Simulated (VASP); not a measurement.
LuAlP2:

```
CELL_PARAMETERS angstrom
3.75511 0.00000 0.00000
0.00000 3.75511 0.00000
0.00000 0.00000 5.43229
ATOMIC_POSITIONS crystal
Al 0.00000 0.00000 0.00000
P 0.00000 0.00000 0.50000
P 0.50000 0.50000 0.00000
Lu 0.50000 0.50000 0.50000
```

Base run:

```yaml
Program: VASP 6.6.1
Functional: PBEsol
Potentials_or_basis: VASP PAW PBE potentials, release 64 (Al, P, Lu)
Cutoff: 600 eV
k_mesh: 5 × 5 × 5
Occupations: fermi-dirac, width 0.02 eV
Spin: no spin polarisation
```

Its results: band gap on the k mesh zero (bands 19 and 20 overlap by 1.34 eV); pressure -2.0 GPa.

Q: The run is repeated on the same cell with these changes: functional from PBEsol to LDA; k mesh from 5 × 5 × 5 to 6 × 6 × 4. What comes out?

A: Band gap on the k mesh zero (bands 19 and 20 overlap by 1.27 eV); pressure -4.0 GPa.

Several settings changed at once.

Caveats: the PAW data sets were made with another functional, which shifts forces and pressure a little; spin-orbit coupling is left out, which moves the levels of the heavy elements; the cell stands under tension (at least some runs).

Wall-clock times with 4 atoms in the input: PBEsol single point, 43 s on one MPI rank of AMD EPYC (Zen 3); LDA single point, 2.3 min on one MPI rank of Intel Xeon 8481C. Launch command: `mpirun -np 1 vasp_std > vasp.out`. The times give a sense of scale, and aren't a controlled comparison. The hosts were shared with other jobs.
